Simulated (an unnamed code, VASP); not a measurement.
**One calculation of Si2W, two programs**

```
CELL_PARAMETERS angstrom
-1.63373 1.59433 3.94000
1.59433 -1.63373 3.94000
1.61767 1.61767 -3.95606
ATOMIC_POSITIONS crystal
Si 0.33300 0.33300 0.00000
Si 0.66700 0.66700 0.00000
W 0.00000 0.00000 0.00000
```

Change from the starting cell: equal xy, yz and zx shear strains of -1 %, PAW files.

Alike in both runs: task electric field gradients; functional LDA; k mesh 11 × 11 × 14; occupations fermi-dirac, width 0.05 eV; no spin polarisation.

|  | VASP | unnamed code |
| --- | --- | --- |
| version | VASP 6.6.1 | unnamed code |
| potentials or method | VASP PAW LDA potentials, release 64 (Si, W_sv) | PAW with the unnamed code's default frozen-core files, scalar-relativistic |
| plane-wave cutoff (eV) | 400 | 420 |
| valence electrons in the cell | 22 | 22 |

```csv
,VASP,unnamed code,unnamed code less VASP
pressure (GPa),-6.5,-7.2,-0.70
"traceless stress, the component that is largest in VASP (GPa)",2.06,2.04,-0.016
rms of the force components (eV/Å),0.146,0.152,+0.0055
size of Vzz on the site where it differs most (V/Å²),131.0,151.4,+20.40
```

LDA's correlation is that of Perdew and Zunger in VASP and of Perdew and Wang (1992) in the unnamed code. Atom by atom the forces differ by 0.006 eV/Å (rms over components).

Neither program's run includes spin-orbit coupling.

Run times:

|  | VASP | unnamed code |
| --- | --- | --- |
| wall time | not given | 14 s |
| run on | 1 core | 1 thread |
| processor | virtual AMD Turin | Arm Neoverse V2 |
| launch command | `mpirun -np 1 vasp_std > vasp.out` | `dft run input.yaml --threads 1 --pin off --max-ram 6144MiB --backend cpu --events-out ev --progress --plain --runs-dir out` |

Each run was timed once on a host shared with other jobs, which can slow it. A run may also have computed things that aren't shown. The unnamed code was a development build.
